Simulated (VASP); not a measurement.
Set up this calculation in VASP 6.6.1, as the native input.

| Property | Result |
| --- | --- |
| Task | single point |
| Functional | PBE |
| Potentials or basis | VASP PAW PBE potentials, release 64 (Li_sv, Ge_d, N) |
| Cutoff | 750 eV |
| k mesh | 2 × 2 × 4 |
| Occupations | gaussian, width 0.15 eV |
| Spin | no spin polarisation |
| Dipole correction | no |
| Further INCAR settings | ALGO = Normal; EDIFF = 1e-06; NBANDS = 47 |

The structure of LiGe4N3 lies in POSCAR:

```
LiGe4N3
1.0
    3.3667033334     -4.5666192580      0.0000000000
    3.3667033334      4.5666192580      0.0000000000
    0.0000000000      0.0000000000      3.2730668831
Li Ge N
1 4 3
Direct
    0.5000000000      0.5000000000      0.0000000000
    0.2438911500      0.7561088500      0.0000000000
    0.7640353319      0.7640353319      0.5000000000
    0.2359646681      0.2359646681      0.5000000000
    0.7561088500      0.2438911500      0.0000000000
    0.0000000000      0.5000000000      0.5000000000
    0.5000000000      0.0000000000      0.5000000000
    0.0000000000      0.0000000000      0.0000000000
```

The cell was generated, and may not be a known phase.

The input as run:

INCAR

```
  PREC = Accurate
  ENCUT = 750
  EDIFF = 1E-6
  ISMEAR = 0
  SIGMA = 0.15
  LREAL = F
  LASPH = T
  NELM = 120
  ALGO = Normal
  ISIF = 2
  LWAVE = F
  LCHARG = F
  GGA = PE
  NBANDS = 47
  GGA_COMPAT = F
```

KPOINTS

```
regular mesh
0
Gamma
  2 2 4
```

Potentials or basis: VASP PAW PBE potentials, release 64 (Li_sv, Ge_d, N).

Launch:

```console
$ cat potpaw_PBE.64/Li_sv/POTCAR potpaw_PBE.64/Ge_d/POTCAR potpaw_PBE.64/N/POTCAR > POTCAR
$ mpirun -np 1 vasp_std > vasp.out
```

It gave:

```json
{
 "Pressure": "0.1 GPa",
 "Largest force": "0.070 eV/Å",
 "Band gap on the k mesh": "zero (bands 37 and 38 overlap by 1.29 eV)"
}
```

Caveat: the k points lie up to 0.58 Å⁻¹ apart, too coarse for converged energies and pressures of a metal.

Run time: 3.4 min on 1 thread of Intel Xeon 8481C (shared host), peak memory 0.31 GiB.
